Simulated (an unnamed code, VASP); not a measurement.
**One calculation of Pt, two programs**

```
Pt
1.0
     5.11238    0.00000    0.00000
     0.00000    3.61500    0.00000
     0.00000    0.00000   28.37048
Pt
1
Direct
  0.00000 0.50000 0.62353
```

Alike in both runs: task single point; functional PBE; k mesh 5 × 7 × 1; occupations gaussian, width 0.1 eV; collinear spin.

```csv
,VASP,unnamed code
version,VASP 6.6.1,unnamed code
potentials or method,"VASP PAW PBE potentials, release 64 (Pt)","scalar-relativistic, plane waves, PAW"
plane-wave cutoff (eV),400,420
valence electrons in the cell,10,18
```

The unnamed code gave:

| Property | Result |
| --- | --- |
| gap on the k mesh at the Fermi level (eV) | none |
| net moment per atom (μB) | 1.39 |
| size of the moment on the site where the two differ most (μB) | 1.20 |
| work function, face that differs most (eV) | 5.69 |

Task: What did VASP give for the same quantities?

Result: gap on the k mesh at the Fermi level (eV): none; net moment per atom (μB): 1.35; size of the moment on the site where the two differ most (μB): 1.09; work function, face that differs most (eV): 5.75.

Site moments also hang on the region over which each program counts them. A gap of «none» marks a metal or a gap that the smearing closes. VASP's potentials hold 10 valence electrons a cell and the unnamed code's 18, so a difference there can come from the potentials and not from the codes.

Neither program's run includes spin-orbit coupling.

Cost of the runs:

|  | VASP | unnamed code |
| --- | --- | --- |
| wall time | not given | 15 s |
| run on | 1 core | 4 threads |
| processor | virtual AMD Turin | Arm Neoverse V2 |
| launch command | `mpirun -np 1 vasp_std > vasp.out` | `dft run input.yaml --threads 4 --pin off --max-ram 8847MiB --backend cpu --events-out ev --progress --plain --runs-dir out` |

Each run was timed once on a host shared with other jobs, which can slow it. A run may also have computed things that aren't shown. The unnamed code was a development build.
